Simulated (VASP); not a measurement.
# MgSe: single point with PBE

The system is MgSe.

```
Mg Se
1.0
     4.25710    0.00000    0.00000
    -2.12855    3.68676    0.00000
     0.00000    0.00000    6.86456
Mg Se
2 2
Direct
  0.33333 0.66667 0.49802
  0.66667 0.33333 0.99802
  0.33333 0.66667 0.87698
  0.66667 0.33333 0.37698
```

```yaml
Program: VASP 6.6.1
Task: single point
Functional: PBE
Potentials_or_basis: VASP PAW PBE potentials, release 64 (Mg, Se)
Cutoff: 600 eV
k_mesh: 6 × 6 × 4
Occupations: gaussian, width 0.02 eV
Spin: no spin polarisation
```

* Pressure: 0.0 GPa
* Band gap on the k mesh: 2.55 eV

Levels at points of the mesh, in eV from the valence-band top:
```
           k point  band 5  band 6  band 7  band 8  band 9  band 10  band 11  band 12
(0.00, 0.00, 0.00)   -0.50   -0.07   -0.07    0.00    2.55     3.83     6.73     6.73
(0.50, 0.00, 0.00)   -1.87   -1.19   -0.93   -0.43    4.15     4.63     5.11     6.83
(0.00, 0.00, 0.50)   -0.29   -0.29   -0.29   -0.29    4.06     4.06     6.88     6.88
(0.50, 0.00, 0.50)   -0.85   -0.85   -0.82   -0.82    4.03     4.03     5.54     5.54
```

Run time: 41 s on 1 thread of Intel(R) Xeon(R) Platinum 8259CL CPU @ 2.50GHz (Skylake/Cascade Lake) (shared host), peak memory 0.26 GiB.
